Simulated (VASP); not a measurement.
# ScCu (P4/mmm) in VASP: notebook, part 2 of 2

VASP 6.6.1. Earlier steps stand in the parts before.

### Step 3. Electric field gradients, LDA (equal xx and yy strain of -1 %)

The input, INCAR:

```
SYSTEM = ScCu
PREC     = Accurate       ! precision mode
ENCUT    = 520            ! plane-wave cutoff, eV
EDIFF    = 1E-8           ! SCF threshold, eV
ISMEAR   = -1             ! smearing method
SIGMA    = 0.05           ! smearing width, eV
LREAL    = .False.        ! projectors in reciprocal space
LASPH    = .True.         ! aspherical terms in the spheres
NELM     = 100            ! most SCF steps
ALGO     = Normal         ! electronic algorithm
ISIF     = 2              ! what is computed and relaxed
LWAVE    = .False.        ! write WAVECAR
LCHARG   = .False.        ! write CHGCAR
LEFG     = .True.       
NBANDS   = 18             ! bands
```

The input, KPOINTS:

```
regular mesh
0
Gamma
  11 11 11
  0 0 0
```

The input, POSCAR:

```
ScCu
1.0
    3.2234400000      0.0000000000      0.0000000000
    0.0000000000      3.2234400000      0.0000000000
    0.0000000000      0.0000000000      3.2560000000
Sc Cu
1 1
Direct
    0.5000000000      0.5000000000      0.5000000000
    0.0000000000      0.0000000000      0.0000000000
```

Potentials or basis: VASP PAW LDA potentials, release 64 (Sc_sv, Cu).

On the command line:

```bash
> cat potpaw_LDA.64/Sc_sv/POTCAR potpaw_LDA.64/Cu/POTCAR > POTCAR
> mpirun -np 1 vasp_std > vasp.out
```

OUTCAR:

```text
SYSTEM = ScCu
   PREC = Accurate
   ENCUT = 520
   EDIFF = 1E-8
   ISMEAR = -1
   LREAL = .False.
   LASPH = .True.
   NELM = 100
   ISIF = 2

 ion  position               nearest neighbor table
   1  0.500  0.500  0.500-   2 2.80   2 2.80   2 2.80   2 2.80   2 2.80   2 2.80   2 2.80   2 2.80

   2  0.000  0.000  0.000-   1 2.80   1 2.80   1 2.80   1 2.80   1 2.80   1 2.80   1 2.80   1 2.80

  LATTYP: Found a simple tetragonal cell.
 ALAT       =     3.2234400000
 C/A-ratio  =     1.0101010101

  Lattice vectors:

 A1 = (   3.2234400000,   0.0000000000,   0.0000000000)
 A2 = (   0.0000000000,   3.2234400000,   0.0000000000)
 A3 = (   0.0000000000,   0.0000000000,   3.2560000000)

Analysis of symmetry for initial positions (statically):
=====================================================================
 Subroutine PRICEL returns:
 Original cell was already a primitive cell.

 Routine SETGRP: Setting up the symmetry group for a
 simple tetragonal supercell.

 Subroutine GETGRP returns: Found 16 space group operations
 (whereof 16 operations were pure point group operations)
 out of a pool of 16 trial point group operations.

The static configuration has the point symmetry D_4h.

Analysis of symmetry for dynamics (positions and initial velocities):
=====================================================================
 Subroutine PRICEL returns:
 Original cell was already a primitive cell.

 Routine SETGRP: Setting up the symmetry group for a
 simple tetragonal supercell.

 Subroutine GETGRP returns: Found 16 space group operations
 (whereof 16 operations were pure point group operations)
 out of a pool of 16 trial point group operations.

[... 158 lines left out ...]
      2     -22.4634      2.00000
      3     -22.4569      2.00000
      4     -22.4569      2.00000
      5      -1.6819      2.00000
      6       1.4927      2.00000
[... 481 lines left out ...]
      5      -1.0121      2.00000
      6       1.6348      2.00000
[... 10 lines left out ...]
     17      12.7461      0.00000
     18      13.8914      0.00000

 [... further k-points ...]

------------------------ aborting loop because EDIFF is reached ----------------------------------------

  FORCE on cell =-STRESS in cart. coord.  units (eV):
  Direction    XX          YY          ZZ          XY          YZ          ZX
  --------------------------------------------------------------------------------------
  -------------------------------------------------------------------------------------
  Total       -1.1471735     -1.1471735     -1.2266550      0.0000000      0.0000000      0.0000000
  in kB      -54.3270487    -54.3270487    -58.0910772      0.0000000      0.0000000      0.0000000
  external PRESSURE =     -55.5817249 kB  Pullay stress =       0.0000000 kB

 VOLUME and BASIS-vectors are now :
 -----------------------------------------------------------------------------
  energy-cutoff  :      520.00
  volume of cell :       33.83
      direct lattice vectors                 reciprocal lattice vectors
     3.223440000  0.000000000  0.000000000     0.310227583  0.000000000  0.000000000
     0.000000000  3.223440000  0.000000000     0.000000000  0.310227583  0.000000000
     0.000000000  0.000000000  3.256000000     0.000000000  0.000000000  0.307125307

 POSITION                                       TOTAL-FORCE (eV/Angst)
 -----------------------------------------------------------------------------------
      1.61172      1.61172      1.62800         0.000000      0.000000      0.000000
      0.00000      0.00000      0.00000         0.000000      0.000000      0.000000
 -----------------------------------------------------------------------------------
    total drift:                                0.000000      0.000000     -0.000000

  FREE ENERGIE OF THE ION-ELECTRON SYSTEM (eV)
  ---------------------------------------------------
  free  energy   TOTEN  =       -11.9324337315 eV

  energy  without entropy=      -11.9180518914  energy(sigma->0) =      -11.92524281

 Electric field gradients (V/A^2)
---------------------------------------------------------------------
 ion       V_xx      V_yy      V_zz      V_xy      V_xz      V_yz
---------------------------------------------------------------------
   1       0.790     0.790    -1.581     0.000     0.000     0.000
   2       0.306     0.306    -0.613    -0.000    -0.000    -0.000
---------------------------------------------------------------------

 Electric field gradients after diagonalization (V/A^2)
 (convention: |V_zz| > |V_xx| > |V_yy|)
----------------------------------------------------------------------
 ion       V_xx      V_yy      V_zz     asymmetry (V_yy - V_xx)/ V_zz
----------------------------------------------------------------------
   1       0.790     0.790    -1.581       0.000
   2       0.306     0.306    -0.613       0.000
----------------------------------------------------------------------

           NMR quadrupolar parameters

 Cq : quadrupolar parameter    Cq=e*Q*V_zz/h
 eta: asymmetry parameters     (V_yy - V_xx)/ V_zz
 Q  : nuclear electric quadrupole moment in mb (millibarn)
----------------------------------------------------------------------
 ion       Cq(MHz)       eta       Q (mb)
----------------------------------------------------------------------
   1      -0.004       0.000       1.000
   2      -0.001       0.000       1.000
----------------------------------------------------------------------
```

OSZICAR:

```text
N       E                     dE             d eps       ncg     rms          rms(c)
DAV:   1     0.207713471550E+03    0.20771E+03   -0.11189E+04  4752   0.170E+03
DAV:   2    -0.495875030286E+01   -0.21267E+03   -0.20744E+03  4584   0.407E+02
DAV:   3    -0.138891031511E+02   -0.89304E+01   -0.87601E+01  6402   0.116E+02
DAV:   4    -0.140208621071E+02   -0.13176E+00   -0.13132E+00  6560   0.131E+01
DAV:   5    -0.140226040959E+02   -0.17420E-02   -0.17418E-02  6306   0.131E+00    0.121E+01
DAV:   6    -0.135209625708E+02    0.50164E+00   -0.21256E+01  4620   0.101E+02    0.741E+00
DAV:   7    -0.119878671630E+02    0.15331E+01   -0.59235E+00  6034   0.479E+01    0.147E+00
DAV:   8    -0.119485258988E+02    0.39341E-01   -0.19803E-01  6826   0.414E+00    0.967E-01
DAV:   9    -0.119390889151E+02    0.94370E-02   -0.10052E-01  6698   0.704E+00    0.554E-01
DAV:  10    -0.119324965488E+02    0.65924E-02   -0.29033E-02  6450   0.358E+00    0.819E-02
DAV:  11    -0.119324309532E+02    0.65596E-04   -0.62810E-04  7500   0.445E-01    0.190E-02
DAV:  12    -0.119324337865E+02   -0.28333E-05   -0.26410E-05  7438   0.611E-02    0.437E-03
DAV:  13    -0.119324339213E+02   -0.13479E-06   -0.17499E-06  7592   0.204E-02    0.333E-03
DAV:  14    -0.119324337469E+02    0.17441E-06   -0.31214E-07  7554   0.115E-02    0.109E-03
DAV:  15    -0.119324337328E+02    0.14103E-07   -0.95614E-08  7346   0.585E-03    0.277E-04
DAV:  16    -0.119324337315E+02    0.12637E-08   -0.35749E-09  2542   0.104E-03
   1 F= -.11932434E+02 E0= -.11925243E+02  d E =-.143818E-01
```

Run time: 100 s. Hardware: 1 thread of Oxide Virtual Turin-like, shared host; peak memory 0.15 GiB.

What came out:

- Free energy: -11.9324 eV
- Pressure: -5.6 GPa
- Band gap on the k mesh: zero (bands 11 and 12 overlap by 1.86 eV)
- Largest electric field gradient by atom: Sc -1.6; Cu -0.6 V/Å²

Levels at points of the mesh, in eV from the Fermi level:
| k point | band 9 | band 10 | band 11 | band 12 | band 13 | band 14 |
| --- | --- | --- | --- | --- | --- | --- |
| (0.00, 0.00, 0.00) | -3.09 | -3.08 | 0.47 | 0.50 | 3.19 | 3.19 |

Electric field gradients, principal values (V/Å²):
```tsv
atom	least	middle	greatest (by size)
1 Sc	0.790	0.790	-1.581
2 Cu	0.306	0.306	-0.613
```

Caveat: the cell differs from its parent crystal (equal xx and yy strain of -1 %); the cell stands under tension; without QUAD_EFG the Cq values of the log hold for a quadrupole moment of 1 mb, not for the nuclei.

### Step 4. Electric field gradients, LDA (equal xx and yy strain of +1 %)

The input, INCAR:

```
PREC     = Accurate       # precision mode
ENCUT    = 520            # plane-wave cutoff, eV
EDIFF    = 1E-8           # SCF threshold, eV
ISMEAR   = -1             # smearing method
SIGMA    = 0.05           # smearing width, eV
LREAL    = F              # projectors in reciprocal space
LASPH    = T              # aspherical terms in the spheres
NELM     = 100            # most SCF steps
ALGO     = Normal         # electronic algorithm
ISIF     = 2              # what is computed and relaxed
LWAVE    = F              # write WAVECAR
LCHARG   = F              # write CHGCAR
LEFG     = T            
NBANDS   = 18             # bands
```

The input, KPOINTS:

```
Automatic mesh
0
Gamma
  11 11 11
```

The input, POSCAR:

```
ScCu
1.0
    3.2885600000      0.0000000000      0.0000000000
    0.0000000000      3.2885600000      0.0000000000
    0.0000000000      0.0000000000      3.2560000000
Sc Cu
1 1
Direct
    0.5000000000      0.5000000000      0.5000000000
    0.0000000000      0.0000000000      0.0000000000
```

Potentials or basis: VASP PAW LDA potentials, release 64 (Sc_sv, Cu).

On the command line:

```bash
> cat potpaw_LDA.64/Sc_sv/POTCAR potpaw_LDA.64/Cu/POTCAR > POTCAR
> mpirun -np 1 vasp_std > vasp.out
```

OUTCAR:

```text
PREC = Accurate
   ENCUT = 520
   EDIFF = 1E-8
   ISMEAR = -1
   LREAL = F
   LASPH = T
   NELM = 100
   ISIF = 2

 ion  position               nearest neighbor table
   1  0.500  0.500  0.500-   2 2.84   2 2.84   2 2.84   2 2.84   2 2.84   2 2.84   2 2.84   2 2.84

   2  0.000  0.000  0.000-   1 2.84   1 2.84   1 2.84   1 2.84   1 2.84   1 2.84   1 2.84   1 2.84

  LATTYP: Found a simple tetragonal cell.
 ALAT       =     3.2885600000
 C/A-ratio  =     0.9900990099

  Lattice vectors:

[... 717 lines left out ...]
  ---------------------------------------------------
  free  energy   TOTEN  =       -11.8717696468 eV

  energy  without entropy=      -11.8568419152  energy(sigma->0) =      -11.86430578

 Electric field gradients (V/A^2)
---------------------------------------------------------------------
 ion       V_xx      V_yy      V_zz      V_xy      V_xz      V_yz
---------------------------------------------------------------------
   1      -0.670    -0.670     1.339    -0.000    -0.000     0.000
   2      -0.285    -0.285     0.571     0.000    -0.000    -0.000
---------------------------------------------------------------------

 Electric field gradients after diagonalization (V/A^2)
 (convention: |V_zz| > |V_xx| > |V_yy|)
----------------------------------------------------------------------
 ion       V_xx      V_yy      V_zz     asymmetry (V_yy - V_xx)/ V_zz
----------------------------------------------------------------------
   1      -0.670    -0.670     1.339       0.000
   2      -0.285    -0.285     0.571       0.000
----------------------------------------------------------------------

           NMR quadrupolar parameters

 Cq : quadrupolar parameter    Cq=e*Q*V_zz/h
 eta: asymmetry parameters     (V_yy - V_xx)/ V_zz
 Q  : nuclear electric quadrupole moment in mb (millibarn)
----------------------------------------------------------------------
 ion       Cq(MHz)       eta       Q (mb)
----------------------------------------------------------------------
   1       0.003       0.000       1.000
   2       0.001       0.000       1.000
----------------------------------------------------------------------
```

OSZICAR:

```text
N       E                     dE             d eps       ncg     rms          rms(c)
DAV:   1     0.212340022283E+03    0.21234E+03   -0.11115E+04  4648   0.169E+03
DAV:   2    -0.473307217655E+01   -0.21707E+03   -0.21158E+03  4568   0.410E+02
DAV:   3    -0.138146222734E+02   -0.90816E+01   -0.88952E+01  6202   0.118E+02
DAV:   4    -0.139580521799E+02   -0.14343E+00   -0.14298E+00  6574   0.139E+01
DAV:   5    -0.139598448933E+02   -0.17927E-02   -0.17925E-02  6294   0.135E+00    0.116E+01
DAV:   6    -0.133871354388E+02    0.57271E+00   -0.20628E+01  4624   0.984E+01    0.725E+00
DAV:   7    -0.119266263233E+02    0.14605E+01   -0.58610E+00  6326   0.469E+01    0.148E+00
DAV:   8    -0.118861163284E+02    0.40510E-01   -0.18840E-01  6692   0.410E+00    0.894E-01
DAV:   9    -0.118773537245E+02    0.87626E-02   -0.83007E-02  6816   0.625E+00    0.514E-01
DAV:  10    -0.118718128185E+02    0.55409E-02   -0.25030E-02  6588   0.324E+00    0.728E-02
DAV:  11    -0.118717673006E+02    0.45518E-04   -0.51773E-04  7192   0.387E-01    0.165E-02
DAV:  12    -0.118717696953E+02   -0.23947E-05   -0.26457E-05  7790   0.587E-02    0.356E-03
DAV:  13    -0.118717698372E+02   -0.14196E-06   -0.11056E-06  7378   0.138E-02    0.341E-03
DAV:  14    -0.118717696563E+02    0.18090E-06   -0.35650E-07  7462   0.122E-02    0.897E-04
DAV:  15    -0.118717696468E+02    0.94979E-08   -0.62295E-08  6450   0.420E-03
   1 F= -.11871770E+02 E0= -.11864306E+02  d E =-.149277E-01
```

It took 99 s on 1 thread of Oxide Virtual Turin-like, shared host; peak memory 0.16 GiB.

What came out:

| Property | Result |
| --- | --- |
| Free energy | -11.8718 eV |
| Pressure | -8.6 GPa |
| Band gap on the k mesh | zero (bands 11 and 12 overlap by 1.75 eV) |
| Largest electric field gradient by atom | Sc +1.3; Cu +0.6 V/Å² |

Levels at points of the mesh, in eV from the Fermi level:
| k point | band 7 | band 8 | band 9 | band 10 | band 11 | band 12 | band 13 | band 14 | band 15 | band 16 |
| --- | --- | --- | --- | --- | --- | --- | --- | --- | --- | --- |
| (0.00, 0.00, 0.00) | -3.78 | -3.00 | -2.98 | -2.98 | 0.46 | 0.49 | 3.04 | 3.06 | 3.06 | 6.59 |

Electric field gradients, principal values (V/Å²):
| atom | least | middle | greatest (by size) |
| --- | --- | --- | --- |
| 1 Sc | -0.670 | -0.670 | 1.339 |
| 2 Cu | -0.285 | -0.285 | 0.571 |

Caveat: the cell differs from its parent crystal (equal xx and yy strain of +1 %); the cell stands under tension; without QUAD_EFG the Cq values of the log hold for a quadrupole moment of 1 mb, not for the nuclei.
